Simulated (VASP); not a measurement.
## Li3OF: single point with PBE

Crystal: Li3OF.

```
F O Li
1.0
     3.88228    0.00000    0.00000
     0.00000    3.88228    0.00000
     0.00000    0.00000    3.88228
F O Li
1 1 3
Direct
  0.00000 0.00000 0.00000
  0.50000 0.50000 0.50000
  0.50000 0.50000 0.00000
  0.50000 0.00000 0.50000
  0.00000 0.50000 0.50000
```

- Program: VASP 6.6.1
- Task: single point
- Functional: PBE
- Potentials or basis: VASP PAW PBE potentials, release 64 (F, O, Li_sv)
- Cutoff: 750 eV
- k mesh: 4 × 4 × 4
- Occupations: gaussian, width 0.05 eV
- Spin: no spin polarisation
- Dipole correction: no
- Further INCAR settings: ALGO = Normal; EDIFF = 1e-06; NBANDS = 19

```yaml
Pressure: -7.1 GPa
Band_gap_on_the_k_mesh: 4.13 eV (least direct gap 4.59 eV)
```

Levels at points of the mesh, in eV from the valence-band top:
| k point | band 9 | band 10 | band 11 | band 12 | band 13 | band 14 |
| --- | --- | --- | --- | --- | --- | --- |
| (0.00, 0.00, 0.00) | -0.46 | -0.46 | -0.46 | 4.13 | 10.67 | 10.67 |
| (0.50, 0.00, 0.00) | -0.78 | -0.66 | -0.66 | 6.38 | 7.58 | 9.93 |
| (0.50, 0.50, 0.00) | -0.52 | 0.00 | 0.00 | 5.47 | 8.81 | 8.81 |
| (0.50, 0.50, 0.50) | -0.25 | -0.25 | -0.25 | 7.17 | 7.17 | 7.17 |

Run time: 21 s on 1 thread of Intel(R) Xeon(R) Processor (Emerald Rapids), with other jobs on the host, peak memory 0.2 GiB.

Caveat: the cell stands under tension. A k mesh can miss the band edges.
